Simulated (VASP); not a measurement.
Here is a VASP 6.6.1 calculation.

Contents of INCAR:

```
  PREC = Accurate
  ENCUT = 690
  EDIFF = 1E-6
  ISMEAR = -1
  SIGMA = 0.05
  LREAL = False
  LASPH = True
  NELM = 200
  ALGO = Normal
  ISIF = 2
  LWAVE = False
  LCHARG = True
  ISPIN = 2
  MAGMOM = 3.5 3.5
  LORBIT = 11
  LMAXMIX = 4
  GGA = PS
  LELF = True
  LVHAR = True
  NBANDS = 28
  GGA_COMPAT = False
```

KPOINTS

```
regular mesh
0
Gamma
  12 12 7
```

POSCAR

```
Co
1.0
    2.4873648738      0.0000000000      0.0000000000
   -1.2436824369      2.1541211692      0.0000000000
    0.0000000000      0.0000000000      4.0632895034
Co
2
Direct
    0.3333333333      0.6666666667      0.7401390000
    0.6666666667      0.3333333333      0.2598610000
```

Potentials or basis: VASP PAW PBE potentials, release 64 (Co_sv).

The run is started by

```sh
$ cat potpaw_PBE.64/Co_sv/POTCAR > POTCAR
$ mpirun -np 1 vasp_std > vasp.out
```

(1) Estimate the pressure.

(2) Predict the net moment.

(3) What does it give for the site moments?

## Answers

(1) -10.5 GPa.

(2) 3.26 μB per cell.

(3) Co +1.69 μB.

Caveat: the cell stands under tension; the PAW data sets were made with another functional, which shifts forces and pressure a little.

Run time: the PBEsol single point behind this (2 atoms in its input) took 4.4 min of wall time on one MPI rank of AMD EPYC 7R13 (Zen 3). The host was shared with other jobs.
